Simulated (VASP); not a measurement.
The system is Ba2CaTlO6.

```
Ba Ca Tl O
1.0
     0.00000    4.31221    4.31221
     4.31221    0.00000    4.31221
     4.31221    4.31221    0.00000
Ba Ca Tl O
2 1 1 6
Direct
  0.25000 0.25000 0.25000
  0.75000 0.75000 0.75000
  0.50000 0.50000 0.50000
  0.00000 0.00000 0.00000
  0.76700 0.23300 0.23300
  0.23300 0.76700 0.23300
  0.23300 0.76700 0.76700
  0.76700 0.23300 0.76700
  0.23300 0.23300 0.76700
  0.76700 0.76700 0.23300
```

Base run:

| Property | Result |
| --- | --- |
| Program | VASP 6.6.1 |
| Functional | LDA |
| Potentials or basis | VASP PAW LDA potentials, release 64 (Ba_sv, Ca_sv, Tl_d, O) |
| Cutoff | 600 eV |
| k mesh | 4 × 4 × 4 |
| Occupations | fermi-dirac, width 0.1 eV |
| Spin | no spin polarisation |

Its results: band gap on the k mesh zero (an odd number of electrons rules out a gap without spin polarisation); pressure -2.8 GPa; largest force 1.771 eV/Å.

Task: The run is repeated on the same cell with these changes: functional from LDA to PBE; potentials or basis from VASP PAW LDA potentials, release 64 (Ba_sv, Ca_sv, Tl_d, O) to VASP PAW PBE potentials, release 64 (Ba_sv, Ca_sv, Tl_d, O). What comes out?

Result: Band gap on the k mesh zero (an odd number of electrons rules out a gap without spin polarisation); pressure 5.2 GPa; largest force 2.058 eV/Å.

Caveats: spin-orbit coupling is left out, which moves the levels of the heavy elements; an odd number of electrons without spin polarisation forces a metal; a magnetic or distorted state may lie lower; the cell stands under pressure (at least some runs).

Wall-clock times with 10 atoms in the input: PBE single point, 67 s; LDA single point, 73 s. They ran on one MPI rank of AMD EPYC 9R45 (Zen 5). Launch command: `mpirun -np 1 vasp_std > vasp.out`. Each time covers all that its run computed. The hosts were shared, so the times are rough.
